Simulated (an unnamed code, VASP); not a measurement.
Ru: VASP beside the unnamed code

INCAR

```
SYSTEM = Ru
ALGO = Normal
EDIFF = 1E-6
EDIFFG = -0.05
ENCUT = 600
IBRION = 2
ISIF = 3
ISMEAR = 0
LASPH = .True.
LCHARG = .False.
LREAL = .False.
LWAVE = .False.
NELM = 60
NSW = 100
PREC = Accurate
SIGMA = 0.1
```

Contents of KPOINTS:

```
k-points
0
Gamma
  9 9 6
  0 0 0
```

The input POSCAR:

```
Ru
1.0
    2.7078263400      0.0000000000      0.0000000000
   -1.3539131700      2.3450464000      0.0000000000
    0.0000000000      0.0000000000      4.2681017800
Ru
2
Direct
    0.3333333300      0.6666666700      0.2500000000
    0.6666666700      0.3333333300      0.7500000000
```

Input for the unnamed code:

```yaml
crystal:
  lattice:
    - [2.70782634, 0.0, 0.0]
    - [-1.35391317, 2.3450464, 0.0]
    - [0.0, 0.0, 4.26810178]
  atoms:
    - { symbol: Ru, position: [0.33333333, 0.66666667, 0.25] }
    - { symbol: Ru, position: [0.66666667, 0.33333333, 0.75] }
basis:
  ecutwfc: 420
kpoints:
  mp_grid: { grid: [9, 9, 6] }
hamiltonian:
  xc: lda
  pseudopotentials: { kind: paw, paw: { folder: soft_1 } }
scf:
  occupations: { method: gaussian, width: 0.1 }
output:
  forces: true
  stress: true
  eigenvalues: true
relax:
  adjacent_minimum: "off"
  f_tol: 0.05
  max_steps: 80
  cell: { stress_tol: 0.5 }
```

Alike in both runs: task relaxation of cell and atoms; functional LDA; k mesh 9 × 9 × 6; occupations gaussian, width 0.1 eV; no spin polarisation.

|  | VASP | unnamed code |
| --- | --- | --- |
| version | VASP 6.6.1 | unnamed code |
| potentials or method | VASP PAW LDA potentials, release 64 (Ru_pv), cutoff 600 eV | scalar-relativistic, plane waves, PAW |
| valence electrons in the cell | 28 | 32 |

```tsv
	VASP	unnamed code	unnamed code less VASP
gap on the k mesh at the Fermi level, each at its own relaxed structure (eV)	none	none	-
relaxed volume (Å³/atom)	13.12	13.08	-0.041
relaxed cell length with the largest relative difference (Å)	4.233	4.228	-0.0047
```

LDA's correlation is that of Perdew and Zunger in VASP and of Perdew and Wang (1992) in the unnamed code. A gap of «none» marks a metal or a gap that the smearing closes. VASP's potentials hold 28 valence electrons a cell and the unnamed code's 32, so a difference there can come from the potentials and not from the codes.

How long it took:

- unnamed code: 7.5 s of wall time on 3 threads of an Intel Xeon at 2.6 GHz (Ice Lake), started by `dft run input.yaml --threads 3 --pin off --max-ram 6144MiB --backend cpu --events-out ev --progress --plain --runs-dir out`.

Each time is that of a single run on a shared host, so it is rough. The unnamed code's time covers its whole relaxation, of 5 steps. The unnamed code was a development build. These times show the scale of the cost.
